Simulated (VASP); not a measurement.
**Li3C4: single point with PBE**

Li3C4:

```
Li C
1.0
     4.44519    0.00000    0.00000
    -2.22259    3.84964    0.00000
     0.00000    0.00000    6.06320
Li C
3 4
Cartesian
  2.2226 1.2832 3.0316
  0.0000 2.5664 3.0316
  0.0000 0.0000 3.0316
  2.2226 1.2832 1.3096
  2.2226 1.2832 4.7536
  2.2226 1.2832 0.0000
  0.0000 0.0000 0.0000
```

The cell was generated, and may not be a known phase.

```
Program                : VASP 6.6.1
Task                   : single point
Functional             : PBE
Potentials or basis    : VASP PAW PBE potentials, release 64 (Li_sv, C)
Cutoff                 : 520 eV
k mesh                 : 12 × 12 × 6
Occupations            : gaussian, width 0.1 eV
Spin                   : collinear spin
Starting moments       : [0.0, 0.0, 0.0, 0.0, 0.0, 0.0, 1.11] μB
Dipole correction      : no
Further INCAR settings : ALGO = Normal; EDIFF = 1e-06; NBANDS = 26
```

```yaml
Largest_force: 0.043 eV/Å
Net_moment: 1.08 μB per cell
Site_moments: Li +0.01, +0.00 (each value once); C -0.06, -0.01, +0.66 (each value once) μB
Valence_electrons_inside_the_program's_atomic_spheres: Li 2.28, 2.05 (each value once); C 2.42, 2.62, 1.99 (each value once)
```

Forces in eV/Å, atoms in the order of the input:
```
Li   0.000  0.000  0.000
Li   0.000  0.000  0.000
Li   0.000  0.000  0.000
C    0.000  0.000 -0.043
C    0.000  0.000  0.043
C    0.000  0.000  0.000
C    0.000  0.000  0.000
```

Levels at points of the mesh, in eV from the Fermi level:
Spin up:
```csv
k point,band 10,band 11,band 12,band 13,band 14,band 15,band 16,band 17
"(0.00, 0.00, 0.00)",-4.16,-0.78,-0.30,-0.30,0.40,0.40,1.50,3.05
"(0.50, 0.00, 0.00)",-3.84,-2.13,-0.56,0.17,0.18,0.28,0.97,1.40
"(0.00, 0.00, 0.50)",-4.07,-0.62,-0.40,-0.40,-0.21,-0.21,2.08,3.44
"(0.50, 0.00, 0.50)",-3.62,-2.89,-1.11,-0.26,0.13,0.56,2.56,3.17
```
Spin down:
```csv
k point,band 10,band 11,band 12,band 13,band 14,band 15
"(0.00, 0.00, 0.00)",-4.09,0.04,0.20,0.20,1.34,1.34
"(0.50, 0.00, 0.00)",-3.57,-1.81,-0.05,-0.01,1.09,1.30
"(0.00, 0.00, 0.50)",-3.99,-0.55,-0.55,0.17,1.52,1.52
"(0.50, 0.00, 0.50)",-3.34,-2.74,-1.20,0.82,1.41,2.26
```

Wall time 7 min on 1 thread of Intel(R) Xeon(R) Platinum 8259CL CPU @ 2.50GHz (Skylake/Cascade Lake), with other jobs on the host, peak memory 0.46 GiB.
